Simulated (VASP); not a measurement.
# RuW9 (vh.s) in VASP: single point with PBE

Aim: the single point of RuW9 (vh.s) with PBE.

All numbers are computed with VASP 6.6.1; they aren't measurements. Logs are shortened: lines on timing, memory, paths and dates and some standing lists are left out, and cuts for length are marked.

## 1. The cell of the first run

The cell holds a slab with vacuum, 10 atoms: a = 3.184 Å, b = 4.502 Å, c = 21.005 Å, α = 90.00°, β = 90.00°, γ = 90.00°.

## 2. Single point, PBE

Contents of INCAR:

```
SYSTEM = RuW9
PREC     = Accurate       ! precision mode
ENCUT    = 520            ! plane-wave cutoff, eV
EDIFF    = 1E-6           ! SCF threshold, eV
ISMEAR   = 1              ! smearing method
SIGMA    = 0.1            ! smearing width, eV
LREAL    = .FALSE.        ! projectors in reciprocal space
LASPH    = .TRUE.         ! aspherical terms in the spheres
NELM     = 100            ! most SCF steps
ALGO     = Normal         ! electronic algorithm
ISIF     = 2              ! what is computed and relaxed
LWAVE    = .FALSE.        ! write WAVECAR
LCHARG   = .TRUE.         ! write CHGCAR
LDIPOL   = .TRUE.       
IDIPOL   = 3            
DIPOL    = 0.5 0.5 0.500
GGA      = PE             ! functional
LELF     = .TRUE.         ! ELF
LVHAR    = .TRUE.       
LVACPOTAV= .TRUE.       
NBANDS   = 81             ! bands
```

Contents of KPOINTS:

```
regular mesh
0
G
  12 8 1
  0 0 0
```

Contents of POSCAR:

```
RuW9
1.0
    1.8380611613      2.5994110585      0.0000000000
   -3.6761224225      2.5994110577      0.0000000000
    0.0000000000      0.0000000000     21.0045782262
W Ru
9 1
Direct
    0.0000000000      0.0000000000      0.2896454660
    0.5000000000      0.5000000000      0.2902909821
    0.5000000000      1.0000000000      0.3929618607
    1.0000000000      0.5000000000      0.3931586349
    0.0000000000      1.0000000000      0.5005132105
    0.5000000000      0.5000000000      0.5003364543
    0.5000000000      1.0000000000      0.6068127300
    0.0000000000      0.5000000000      0.6091936051
    0.5000000000      0.5000000000      0.7111853317
    0.0000000000      1.0000000000      0.7059161597
```

Potentials or basis: VASP PAW PBE potentials, release 64 (W_sv, Ru_pv).

Launch:

```sh
$ cat potpaw_PBE.64/W_sv/POTCAR potpaw_PBE.64/Ru_pv/POTCAR > POTCAR
$ mpirun -np 1 vasp_std > vasp.out
```

OUTCAR:

```text
SYSTEM = RuW9
   PREC = Accurate
   ENCUT = 520
   EDIFF = 1E-6
   ISMEAR = 1
   LREAL = .FALSE.
   LASPH = .TRUE.
   NELM = 100
   ISIF = 2
   GGA = PE

 ion  position               nearest neighbor table
   1  0.000  0.000  0.290-   3 2.69   3 2.69   2 2.76   2 2.76   2 2.76   2 2.76   4 3.13   4 3.13

   2  0.500  0.500  0.290-   4 2.68   4 2.68   1 2.76   1 2.76   1 2.76   1 2.76   3 3.12   3 3.12

   3  0.500  0.000  0.393-   1 2.69   1 2.69   4 2.76   4 2.76   4 2.76   4 2.76   5 2.76   5 2.76
                             2 3.12   2 3.12   6 3.19   6 3.19
   4  0.000  0.500  0.393-   2 2.68   2 2.68   3 2.76   3 2.76   3 2.76   3 2.76   6 2.76   6 2.76
                             1 3.13   1 3.13   5 3.19   5 3.19
   5  0.000  0.000  0.501-   7 2.74   7 2.74   6 2.76   6 2.76   6 2.76   6 2.76   3 2.76   3 2.76
                             4 3.19   4 3.19   8 3.21   8 3.21
   6  0.500  0.500  0.500-   5 2.76   5 2.76   5 2.76   5 2.76   4 2.76   4 2.76   8 2.79   8 2.79
                             7 3.17   7 3.17   3 3.19   3 3.19
   7  0.500  0.000  0.607-  10 2.62  10 2.62   5 2.74   5 2.74   8 2.76   8 2.76   8 2.76   8 2.76
                             9 3.14   9 3.14   6 3.17   6 3.17
   8  0.000  0.500  0.609-   9 2.67   9 2.67   7 2.76   7 2.76   7 2.76   7 2.76   6 2.79   6 2.79
                            10 3.03  10 3.03   5 3.21   5 3.21
   9  0.500  0.500  0.711-   8 2.67   8 2.67  10 2.76  10 2.76  10 2.76  10 2.76   7 3.14   7 3.14

  10  0.000  0.000  0.706-   7 2.62   7 2.62   9 2.76   9 2.76   9 2.76   9 2.76   8 3.03   8 3.03

  LATTYP: Found a simple orthorhombic cell.
 ALAT       =     3.1836153480
 B/A-ratio  =     1.4142135814
 C/A-ratio  =     6.5977123272

  Lattice vectors:

 A1 = (   1.8380611613,   2.5994110585,   0.0000000000)
 A2 = (  -3.6761224225,   2.5994110577,   0.0000000000)
 A3 = (   0.0000000000,   0.0000000000,  21.0045782262)

Analysis of symmetry for initial positions (statically):
=====================================================================
 Subroutine PRICEL returns:
 Original cell was already a primitive cell.

 Routine SETGRP: Setting up the symmetry group for a
 simple orthorhombic supercell.

 Subroutine GETGRP returns: Found  4 space group operations
 (whereof  4 operations were pure point group operations)
 out of a pool of  8 trial point group operations.

The static configuration has the point symmetry C_2v.

Analysis of symmetry for dynamics (positions and initial velocities):
=====================================================================
 Subroutine PRICEL returns:
 Original cell was already a primitive cell.

[... 139 lines left out ...]
   EFERMI_NEDOS =   21; number of points for ismear=-14 and -15
   IALGO  =     38    algorithm
   IMIX   =      4    mixing-type and parameters
     AMIX     =   0.40;   BMIX     =  1.00
     AMIX_MAG =   1.60;   BMIX_MAG =  1.00
  volume/ion in A,a.u.               =      30.11       203.17
  Fermi-wavevector in a.u.,A,eV,Ry     =   1.268316  2.396770 21.886677  1.608625
  Thomas-Fermi vector in A             =   2.401417
   LORBIT       =      0    0 simple, 1 ext, 2 COOP (PROOUT), +10 PAW based schemes
   GGA     = PE    functional components
   LHFCALC =     F    Hartree Fock is set to
   AEXX    =    0.0000 exact exchange contribution
   IVDW    =     0    specifies the selected vdW correction
   LEPSILON=     F    determine dielectric tensor
   LRPA    =     F    only Hartree local field effects (RPA)
 non-spin polarized calculation
 Methfessel and Paxton  Order N= 1 SIGMA  =   0.10
  energy-cutoff  :      520.00
  volume of cell :      301.07
 maximum number of plane-waves:      8184
 NGX is ok and might be reduce to    24
   NGX = 11   NGY = 17   NGZ = 79

 dipolmoment           0.000000      0.000000      0.091707 electrons x Angstroem

 number of electron     139.9999979 magnetization

 dipolmoment           0.000000      0.000000     -0.010292 electrons x Angstroem

 Free energy of the ion-electron system (eV)
  ---------------------------------------------------
  ext. energy  EPLUGINS =         0.00000000
  ---------------------------------------------------
  free energy    TOTEN  =      -120.08689978 eV

  energy without entropy =     -120.08645013  energy(sigma->0) =     -120.08674990

 E-fermi :   3.8400     XC(G=0):  -8.1420

 val. band max:        3.8296184294   @ k =   0.5000   0.3750   0.0000
 cond. band min:       3.8417740454   @ k =   0.0000   0.1250   0.0000
 fundamental gap:      0.0121556160
 Fermi energy:         3.8400187105

 k-point     1 :       0.0000    0.0000    0.0000
  band No.  band energies     occupation
      1     -70.5701      2.00000
      2     -70.5410      2.00000
      3     -70.3353      2.00000
      4     -70.2733      2.00000
      5     -70.2352      2.00000
      6     -70.2131      2.00000
[... 2005 lines left out ...]
     80       5.2658     -0.00000
     81       5.4214     -0.00000

 [... further k-points ...]

------------------------ aborting loop because EDIFF is reached ----------------------------------------

  FORCE on cell =-STRESS in cart. coord.  units (eV):
  Direction    XX          YY          ZZ          XY          YZ          ZX
  --------------------------------------------------------------------------------------
  -------------------------------------------------------------------------------------
  Total       -7.4234421     -8.6649783      0.4210124     -1.7557973      0.0000000      0.0000000
  in kB      -39.5044263    -46.1113580      2.2404504     -9.3436122      0.0000000      0.0000000
  external PRESSURE =     -27.7917780 kB  Pullay stress =       0.0000000 kB

 VOLUME and BASIS-vectors are now :
 -----------------------------------------------------------------------------
  energy-cutoff  :      520.00
  volume of cell :      301.07
      direct lattice vectors                 reciprocal lattice vectors
     1.838061161  2.599411058  0.000000000     0.181350509  0.256468353  0.000000000
    -3.676122423  2.599411058  0.000000000    -0.181350509  0.128234173  0.000000000
     0.000000000  0.000000000 21.004578226     0.000000000  0.000000000  0.047608668

 POSITION                                       TOTAL-FORCE (eV/Angst)
 -----------------------------------------------------------------------------------
      0.00000      0.00000      6.08388         0.000000     -0.000000     -0.031631
     -0.91903      2.59941      6.09744        -0.000000     -0.000000     -0.033079
      0.91903      1.29971      8.25400         0.000000      0.000000      0.001746
     -1.83806      1.29971      8.25813         0.000000     -0.000000      0.003000
      0.00000      0.00000     10.51307         0.000000     -0.000000      0.001280
     -0.91903      2.59941     10.50936         0.000000     -0.000000      0.003517
      0.91903      1.29971     12.74585        -0.000000      0.000000     -0.007640
     -1.83806      1.29971     12.79585         0.000000     -0.000000     -0.007217
     -0.91903      2.59941     14.93815         0.000000      0.000000      0.028625
      0.00000      0.00000     14.82747         0.000000     -0.000000      0.041397
 -----------------------------------------------------------------------------------
    total drift:                               -0.000000      0.000000     -0.002571

  FREE ENERGIE OF THE ION-ELECTRON SYSTEM (eV)
  ---------------------------------------------------
  free  energy   TOTEN  =      -120.0868997801 eV

  energy  without entropy=     -120.0864501279  energy(sigma->0) =     -120.08674990

 vacuum level on the upper side and lower side of the slab         8.495         8.624
```

OSZICAR:

```text
N       E                     dE             d eps       ncg     rms          rms(c)
DAV:   1     0.194942154733E+04    0.19494E+04   -0.87187E+04  6374   0.181E+03
DAV:   2    -0.191730334435E+02   -0.19686E+04   -0.19338E+04  6196   0.586E+02
DAV:   3    -0.122199362451E+03   -0.10303E+03   -0.99211E+02  6954   0.130E+02
[... 23 lines left out ...]
DAV:  27    -0.120086840883E+03   -0.73625E-04   -0.22954E-05  6028   0.233E-02    0.130E-02
DAV:  28    -0.120086872632E+03   -0.31748E-04   -0.65389E-06  5468   0.124E-02    0.119E-02
DAV:  29    -0.120086892458E+03   -0.19826E-04   -0.38243E-06  4300   0.864E-03    0.897E-03
DAV:  30    -0.120086899313E+03   -0.68546E-05   -0.27800E-06  4788   0.717E-03    0.691E-03
DAV:  31    -0.120086899780E+03   -0.46732E-06   -0.97836E-07  4004   0.445E-03
   1 F= -.12008690E+03 E0= -.12008675E+03  d E =-.449652E-03
```

stdout:

```text
POSCAR found type information on POSCAR W Ru
 POSCAR found :  2 types and      10 ions
 scaLAPACK will be used
 LDA part: xc-table for (Slater+PW92), standard interpolation
 POSCAR, INCAR and KPOINTS ok, starting setup
 FFT: planning ... GRIDC
 FFT: planning ... GRID_SOFT
 FFT: planning ... GRID
 WAVECAR not read
 entering main loop
 -----------------------------------------------------------------------------
|                                                                             |
|           W    W    AA    RRRRR   N    N  II  N    N   GGGG   !!!           |
|           W    W   A  A   R    R  NN   N  II  NN   N  G    G  !!!           |
|           W    W  A    A  R    R  N N  N  II  N N  N  G       !!!           |
|           W WW W  AAAAAA  RRRRR   N  N N  II  N  N N  G  GGG   !            |
|           WW  WW  A    A  R   R   N   NN  II  N   NN  G    G                |
|           W    W  A    A  R    R  N    N  II  N    N   GGGG   !!!           |
|                                                                             |
|     Did not find any points to average over, which means that no vacuum     |
|     field-free region was found. Please increase the size of  your cell     |
|     in the dimension of the dipole correction to obtain accurate            |
|     workfunction values.                                                    |
|                                                                             |
 -----------------------------------------------------------------------------
```

Run time: 17 min. Hardware: 1 thread of Intel Xeon 6975P-C (Granite Rapids), shared host; peak memory 0.75 GiB.

What came out:

```yaml
Free_energy: -120.0869 eV
Largest_force: 0.041 eV/Å
Band_gap_on_the_k_mesh: zero (band 70 reaches 4.84 eV, above the bottom of band 71 at 3.01 eV)
```

Forces in eV/Å, atoms in the order of the input:
```
W    0.000  0.000 -0.032
W    0.000  0.000 -0.033
W    0.000  0.000  0.002
W    0.000  0.000  0.003
W    0.000  0.000  0.001
W    0.000  0.000  0.004
W    0.000  0.000 -0.008
W    0.000  0.000 -0.007
W    0.000  0.000  0.029
Ru   0.000  0.000  0.041
```

Levels at points of the mesh, in eV from the Fermi level:
```
           k point  band 68  band 69  band 70  band 71  band 72  band 73
(0.00, 0.00, 0.00)     0.01     0.11     0.50     0.53     0.76     0.87
(0.50, 0.00, 0.00)    -1.23    -1.14    -0.85    -0.83     0.08     0.25
(0.00, 0.50, 0.00)    -0.71    -0.64    -0.63    -0.37    -0.24    -0.19
(0.50, 0.50, 0.00)     0.41     0.81     1.00     1.12     1.28     1.59
```

Caveat: spin-orbit coupling is left out, which moves the levels of the heavy elements.
